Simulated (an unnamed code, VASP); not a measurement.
## YbAuS3: VASP beside the unnamed code

The input POSCAR:

```
YbAuS3
1.0
    3.8039500161      0.0000000000      0.0000000000
    0.0000000000      3.8039500161      0.0000000000
    0.0000000000      0.0000000000      7.3512379815
Yb S Au
1 3 1
Direct
    0.5000000000      0.5000000000      0.5252990107
    0.5000000000      0.0000000000      0.2363141346
    0.0000000000      0.5000000000      0.2363141346
    0.0000000000      0.0000000000      0.6482317140
    0.0000000000      0.0000000000      0.9620410162
```

The input INCAR.step1:

```
ALGO = Normal ; EDIFF = 1E-4
ENCUT = 520 ; GGA = PE
ISMEAR = 0 ; LASPH = T
LCHARG = F ; LREAL = F
LWAVE = T ; NBANDS = 34
NELM = 80 ; PREC = Accurate
SIGMA = 0.1
```

The input INCAR.step2:

```
ALGO = Normal ; EDIFF = 1E-6
ENCUT = 520 ; ISIF = 2
ISMEAR = 0 ; ISTART = 1
LASPH = T ; LCHARG = F
LMIXTAU = T ; LREAL = F
LWAVE = F ; METAGGA = R2SCAN
NBANDS = 34 ; NELM = 80
PREC = Accurate ; SIGMA = 0.1
```

File KPOINTS:

```
k-points
0
Gamma
  10 10 6
```

Input for the unnamed code:

```yaml
crystal:
  lattice:
    - [3.8039500161, 0.0, 0.0]
    - [0.0, 3.8039500161, 0.0]
    - [0.0, 0.0, 7.3512379815]
  atoms:
    - { symbol: Yb, position: [0.5, 0.5, 0.5252990107] }
    - { symbol: S, position: [0.5, 0.0, 0.2363141346] }
    - { symbol: S, position: [0.0, 0.5, 0.2363141346] }
    - { symbol: S, position: [0.0, 0.0, 0.648231714] }
    - { symbol: Au, position: [0.0, 0.0, 0.9620410162] }
basis:
  ecutwfc: 500
kpoints:
  mp_grid: { grid: [10, 10, 6] }
  band_path:
    path:
      - [[0.0, 0.0, 0.0], [0.0, 0.5, 0.0], [0.5, 0.5, 0.0], [0.0, 0.0, 0.0], [0.0, 0.0, 0.5], [0.0, 0.5, 0.5], [0.5, 0.5, 0.5], [0.0, 0.0, 0.5]]
      - [[0.0, 0.5, 0.0], [0.0, 0.5, 0.5]]
      - [[0.5, 0.5, 0.0], [0.5, 0.5, 0.5]]
    npoints: 14
hamiltonian:
  xc: r2scan
scf:
  occupations: { method: gaussian, width: 0.1 }
  n_extra_bands: 12
output:
  forces: true
  stress: true
  eigenvalues: true
  populations: true
  dos: { projected: true, de: 0.02, nscf_kmesh: { grid: [12, 12, 8] } }
  bader: true
  write_density: true
  write_potential: true
  elf: true
  volumetric_format: npy
```

Alike in both runs: task single point; functional r2SCAN; k mesh 10 × 10 × 6; occupations gaussian, width 0.1 eV; no spin polarisation.

|  | VASP | unnamed code |
| --- | --- | --- |
| version | VASP 6.6.1 | unnamed code |
| potentials or method | VASP PAW PBE potentials, release 64 (Yb, S, Au) | scalar-relativistic, plane waves, PAW |
| plane-wave cutoff (eV) | 520 | 500 |
| valence electrons in the cell | 53 | 61 |

|  | VASP | unnamed code | unnamed code less VASP |
| --- | --- | --- | --- |
| gap on the k mesh at the Fermi level (eV) | none | none | - |
| pressure (GPa) | -2.5 | -1.1 | +1.37 |
| traceless stress, the component that is largest in VASP (GPa) | -0.15 | -0.05 | +0.102 |
| rms of the force components (eV/Å) | 0.063 | 0.055 | -0.0073 |

VASP's potentials were made for PBE, not for r2SCAN. Atom by atom the forces differ by 0.008 eV/Å (rms over components). A gap of «none» marks a metal or a gap that the smearing closes. The functional is the same, so the differences come from potentials, cutoffs and numerics. VASP's potentials hold 53 valence electrons a cell and the unnamed code's 61, so a difference there can come from the potentials and not from the codes.

Neither program's run includes spin-orbit coupling.

Run times:

|  | VASP | unnamed code |
| --- | --- | --- |
| wall time | not given | 173 s |
| run on | 1 core | 1 thread |
| processor | AMD EPYC 7R13 | Intel Xeon Platinum 8488C (Sapphire Rapids) |
| launch command | `mpirun -np 1 vasp_std > vasp.out` | `dft run input.yaml --threads 1 --pin off --max-ram 2560MiB --backend cpu --events-out ev --progress --plain --runs-dir out` |

Each time is that of a single run on a shared host, so it is rough. A run may also have computed things that aren't shown. The unnamed code was a development build. These times show the scale of the cost.
